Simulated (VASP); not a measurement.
# Ge (I4_1/amd) in VASP: further runs

Runs on Ge. Level: r2SCAN. Tasks: single point.

All numbers are computed with VASP 6.6.1; they aren't measurements. Logs are shortened: lines on timing, memory, paths and dates and some standing lists are left out, and cuts for length are marked.

## (1) The cell of the first run

The structure is tetragonal, space group I4_1/amd (No. 141). The conventional cell has a = 3.973 Å, b = 3.973 Å, c = 5.884 Å, α = 90.00°, β = 90.00°, γ = 90.00°. Within 3.3 Å of Ge (site symmetry -4m2) lie 4 Ge at 2.47 Å.

## (2) Single point, r2SCAN

POSCAR reads:

```
Ge
1.0
    2.8095048769      2.8095048769      0.0000000000
   -2.8095048769      2.8095048769      0.0000000000
    0.0000000000      0.0000000000      5.8842762240
Ge
4
Direct
    0.0000000000      0.0000000000      0.0000000000
    0.0000000000      0.5000000000      0.7500000000
    0.5000000000      0.0000000000      0.2500000000
    0.5000000000      0.5000000000      0.5000000000
```

INCAR.step1 reads:

```
SYSTEM = Ge
  ALGO = Normal
  EDIFF = 1E-5
  ENCUT = 550
  GGA = PE
  GGA_COMPAT = .False.
  ISMEAR = 0
  LASPH = .True.
  LCHARG = .False.
  LREAL = .False.
  LWAVE = .True.
  NBANDS = 36
  NELM = 120
  PREC = Accurate
  SIGMA = 0.01
```

INCAR.step2 reads:

```
SYSTEM = Ge
  ALGO = Normal
  EDIFF = 1E-6
  ENCUT = 550
  GGA_COMPAT = .False.
  ISIF = 2
  ISMEAR = 0
  ISTART = 1
  LASPH = .True.
  LCHARG = .False.
  LMIXTAU = .True.
  LREAL = .False.
  LWAVE = .False.
  METAGGA = R2SCAN
  NBANDS = 36
  NELM = 120
  PREC = Accurate
  SIGMA = 0.01
```

KPOINTS reads:

```
Automatic mesh
0
Gamma
  8 8 6
  0.5 0.5 0.5
```

Potentials or basis: VASP PAW PBE potentials, release 64 (Ge_d).

Run with:

```bash
> cat potpaw_PBE.64/Ge_d/POTCAR > POTCAR
> cp INCAR.step1 INCAR
> mpirun -np 1 vasp_std > vasp.out
> cp INCAR.step2 INCAR
> mpirun -np 1 vasp_std > vasp.out
```

OUTCAR:

```text
SYSTEM = Ge
   EDIFF = 1E-6
   ENCUT = 550
   ISIF = 2
   ISMEAR = 0
   ISTART = 1
   LASPH = .True.
   LREAL = .False.
   METAGGA = R2SCAN
   NELM = 120
   PREC = Accurate

 ion  position               nearest neighbor table
   1  0.000  0.000  0.000-   2 2.47   3 2.47   2 2.47   3 2.47
   2  0.000  0.500  0.750-   1 2.47   4 2.47   1 2.47   4 2.47
   3  0.500  0.000  0.250-   1 2.47   4 2.47   4 2.47   1 2.47
   4  0.500  0.500  0.500-   2 2.47   3 2.47   3 2.47   2 2.47

  LATTYP: Found a simple tetragonal cell.
 ALAT       =     3.9732399005
 C/A-ratio  =     1.4809768278

  Lattice vectors:

 A1 = (   2.8095048769,   2.8095048769,   0.0000000000)
 A2 = (  -2.8095048769,   2.8095048769,   0.0000000000)
 A3 = (   0.0000000000,   0.0000000000,   5.8842762240)

Analysis of symmetry for initial positions (statically):
=====================================================================
 Subroutine PRICEL returns following result:

  LATTYP: Found a body centered tetragonal cell.
 ALAT       =     3.9732399005
 C/A-ratio  =     1.4809768278

  Lattice vectors:

 A1 = (   2.8095048769,   0.0000000000,  -2.9421381120)
 A2 = (  -2.8095048769,   0.0000000000,  -2.9421381120)
 A3 = (   0.0000000000,   2.8095048769,   2.9421381120)

   2 primitive cells build up your supercell.

 Routine SETGRP: Setting up the symmetry group for a
 simple tetragonal supercell.

 Subroutine GETGRP returns: Found 16 space group operations
 (whereof  8 operations were pure point group operations)
 out of a pool of 16 trial point group operations.

The static configuration has the point symmetry D_2d.
 The point group associated with its full space group is D_4h.

Analysis of symmetry for dynamics (positions and initial velocities):
=====================================================================
 Subroutine PRICEL returns following result:

  LATTYP: Found a body centered tetragonal cell.
 ALAT       =     3.9732399005
 C/A-ratio  =     1.4809768278

  Lattice vectors:

 A1 = (   2.8095048769,   0.0000000000,  -2.9421381120)
 A2 = (  -2.8095048769,   0.0000000000,  -2.9421381120)
 A3 = (   0.0000000000,   2.8095048769,   2.9421381120)

   2 primitive cells build up your supercell.

 Routine SETGRP: Setting up the symmetry group for a
 simple tetragonal supercell.

 Subroutine GETGRP returns: Found 16 space group operations
 (whereof  8 operations were pure point group operations)
 out of a pool of 16 trial point group operations.
[... 100 lines left out ...]
   ENCUT  =  550.0 eV  40.42 Ry    6.36 a.u.   7.60  7.60 11.25*2*pi/ulx,y,z
   NELM   =    120;   NELMIN=  2; NELMDL=  0     # of ELM steps
   EDIFF  = 0.1E-05   stopping-criterion for ELM
   LREAL  =      F    real-space projection
   EDIFFG = 0.1E-04   stopping-criterion for IOM
   NSW    =      0    number of steps for IOM
   IBRION =     -1    ionic relax: 0-MD 1-quasi-New 2-CG
   NFREE  =      0    steps in history (QN), initial steepest desc. (CG)
   ISIF   =      2    stress and relaxation
   ISYM   =      2    0-nonsym 1-usesym 2-fastsym
   POTIM  = 0.5000    time-step for ionic-motion
   TEBEG  =    0.0;   TEEND  =   0.0 temperature during run
   PSTRESS=    0.0 pullay stress
   NELECT =      56.0000    total number of electrons
   NUPDOWN=      -1.0000    fix difference up-down
   EMIN   =  10.00;   EMAX   =-10.00  energy-range for DOS
   EFERMI =   0.00;   METHOD = LEGACY
   ISMEAR =     0;   SIGMA  =   0.01  broadening in eV -4-tet -1-fermi 0-gaus
   EFERMI_NEDOS =   21; number of points for ismear=-14 and -15
   IALGO  =     38    algorithm
   IMIX   =      4    mixing-type and parameters
     AMIX     =   0.40;   BMIX     =  1.00
     AMIX_MAG =   1.60;   BMIX_MAG =  1.00
  volume/ion in A,a.u.               =      23.22       156.72
  Fermi-wavevector in a.u.,A,eV,Ry     =   1.382961  2.613418 26.022250  1.912581
  Thomas-Fermi vector in A             =   2.507604
   LORBIT       =      0    0 simple, 1 ext, 2 COOP (PROOUT), +10 PAW based schemes
   METAGGA = R2SCAN    functional components
   LHFCALC =     F    Hartree Fock is set to
   AEXX    =    0.0000 exact exchange contribution
   IVDW    =     0    specifies the selected vdW correction
   LEPSILON=     F    determine dielectric tensor
   LRPA    =     F    only Hartree local field effects (RPA)
 non-spin polarized calculation
 Gauss-broadening in eV      SIGMA  =   0.01
  energy-cutoff  :      550.00
  volume of cell :       92.89
 maximum number of plane-waves:      2741
   NGX = 15   NGY = 15   NGZ = 23

 number of electron      56.0000020 magnetization

 Free energy of the ion-electron system (eV)
  ---------------------------------------------------
  ext. energy  EPLUGINS =         0.00000000
  ---------------------------------------------------
  free energy    TOTEN  =       -55.46100968 eV

  energy without entropy =      -55.46100968  energy(sigma->0) =      -55.46100968

 E-fermi :   4.3732     XC(G=0): -10.6898

 val. band max:        4.3105785033   @ k =   0.0625   0.0625   0.0833
 cond. band min:       5.2904314108   @ k =   0.4375   0.0625   0.4167
 fundamental gap:      0.9798529075
 Fermi energy:         4.3732335330

 k-point     1 :       0.0625    0.0625    0.0833
  band No.  band energies     occupation
      1     -20.9473      2.00000
      2     -20.9471      2.00000
      3     -20.9113      2.00000
      4     -20.9106      2.00000
      5     -20.9012      2.00000
      6     -20.8716      2.00000
[... 925 lines left out ...]
     35      12.3088      0.00000
     36      12.5350      0.00000

 [... further k-points ...]

------------------------ aborting loop because EDIFF is reached ----------------------------------------

  FORCE on cell =-STRESS in cart. coord.  units (eV):
  Direction    XX          YY          ZZ          XY          YZ          ZX
  --------------------------------------------------------------------------------------
  -------------------------------------------------------------------------------------
  Total        0.1873715      0.1873715     -2.0611489      0.0000000     -0.0000000      0.0000000
  in kB        3.2317028      3.2317028    -35.5498122      0.0000000     -0.0000000      0.0000000
  external PRESSURE =      -9.6954689 kB  Pullay stress =       0.0000000 kB

 VOLUME and BASIS-vectors are now :
 -----------------------------------------------------------------------------
  energy-cutoff  :      550.00
  volume of cell :       92.89
      direct lattice vectors                 reciprocal lattice vectors
     2.809504877  2.809504877  0.000000000     0.177967301  0.177967301  0.000000000
    -2.809504877  2.809504877  0.000000000    -0.177967301  0.177967301  0.000000000
     0.000000000  0.000000000  5.884276224     0.000000000  0.000000000  0.169944435

 POSITION                                       TOTAL-FORCE (eV/Angst)
 -----------------------------------------------------------------------------------
      0.00000      0.00000      0.00000        -0.000000     -0.000000     -0.000000
     -1.40475      1.40475      4.41321         0.000000      0.000000     -0.000000
      1.40475      1.40475      1.47107         0.000000     -0.000000      0.000000
      0.00000      2.80950      2.94214        -0.000000      0.000000     -0.000000
 -----------------------------------------------------------------------------------
    total drift:                               -0.000000      0.000000      0.000000

  FREE ENERGIE OF THE ION-ELECTRON SYSTEM (eV)
  ---------------------------------------------------
  free  energy   TOTEN  =       -55.4610096765 eV

  energy  without entropy=      -55.4610096765  energy(sigma->0) =      -55.46100968
```

OUTCAR.step1:

```text
SYSTEM = Ge
   EDIFF = 1E-5
   ENCUT = 550
   GGA = PE
   ISMEAR = 0
   LASPH = .True.
   LREAL = .False.
   NELM = 120
[... 1183 lines left out ...]
     -1.40475      1.40475      4.41321         0.000000      0.000000     -0.000000
      1.40475      1.40475      1.47107         0.000000      0.000000      0.000000
      0.00000      2.80950      2.94214        -0.000000     -0.000000     -0.000000
 -----------------------------------------------------------------------------------
    total drift:                               -0.000000      0.000000      0.000000

  FREE ENERGIE OF THE ION-ELECTRON SYSTEM (eV)
  ---------------------------------------------------
  free  energy   TOTEN  =       -18.0392586801 eV

  energy  without entropy=      -18.0392586801  energy(sigma->0) =      -18.03925868
```

Wall time 8.7 min (1 thread of Oxide Virtual Turin-like, shared host); peak memory 0.21 GiB.

Results:

* Free energy: -55.4610 eV
* Pressure: -1.0 GPa
* Band gap on the k mesh: 0.98 eV

Caveat: the PAW data sets were made with another functional, which shifts forces and pressure a little; a shifted mesh leaves out Γ, where band edges can lie.

## (3) Single point, r2SCAN

This run uses another cell than the first one, of 23.29 Å³/atom.

POSCAR, as its differences from that of step 2:

```diff
@@ -2,4 +2,4 @@
 1.0
-    2.8095048769      2.8095048769      0.0000000000
-   -2.8095048769      2.8095048769      0.0000000000
+    2.8133233295      2.8133233295      0.0000000000
+   -2.8133233295      2.8133233295      0.0000000000
     0.0000000000      0.0000000000      5.8842762240
```

INCAR.step1 reads:

```
PREC = Accurate
ENCUT = 550
ISMEAR = 0
SIGMA = 0.01
LREAL = F
LASPH = T
NELM = 120
NBANDS = 36
GGA = PE
ALGO = Normal
EDIFF = 1E-5
LWAVE = T
LCHARG = F
GGA_COMPAT = F
```

INCAR.step2 reads:

```
PREC = Accurate
ENCUT = 550
EDIFF = 1E-6
ISMEAR = 0
SIGMA = 0.01
LREAL = F
LASPH = T
NELM = 120
ALGO = Normal
ISIF = 2
LWAVE = F
LCHARG = F
METAGGA = R2SCAN
LMIXTAU = T
NBANDS = 36
ISTART = 1
GGA_COMPAT = F
```

KPOINTS is that of step 2.

Potentials or basis: VASP PAW PBE potentials, release 64 (Ge_d).

Run with:

```bash
> cat potpaw_PBE.64/Ge_d/POTCAR > POTCAR
> cp INCAR.step1 INCAR
> mpirun -np 1 vasp_std > vasp.out
> cp INCAR.step2 INCAR
> mpirun -np 1 vasp_std > vasp.out
```

Wall time 7.8 min (1 thread of Oxide Virtual Turin-like, shared host); peak memory 0.21 GiB.

Results (log left out):

```
Free energy            : -55.4614 eV
Pressure               : -1.1 GPa
Band gap on the k mesh : 0.97 eV
```

Stress tensor (GPa, compression positive):
```
 0.10  0.00  0.00
 0.00  0.10  0.00
 0.00  0.00 -3.64
```

Levels at points of the mesh, in eV from the valence-band top:
| k point | band 26 | band 27 | band 28 | band 29 | band 30 | band 31 |
| --- | --- | --- | --- | --- | --- | --- |
| (0.06, 0.06, 0.08) | -1.31 | -0.08 | 0.00 | 1.52 | 1.75 | 2.01 |

Caveat: the PAW data sets were made with another functional, which shifts forces and pressure a little; a shifted mesh leaves out Γ, where band edges can lie. A k mesh can miss the band edges.
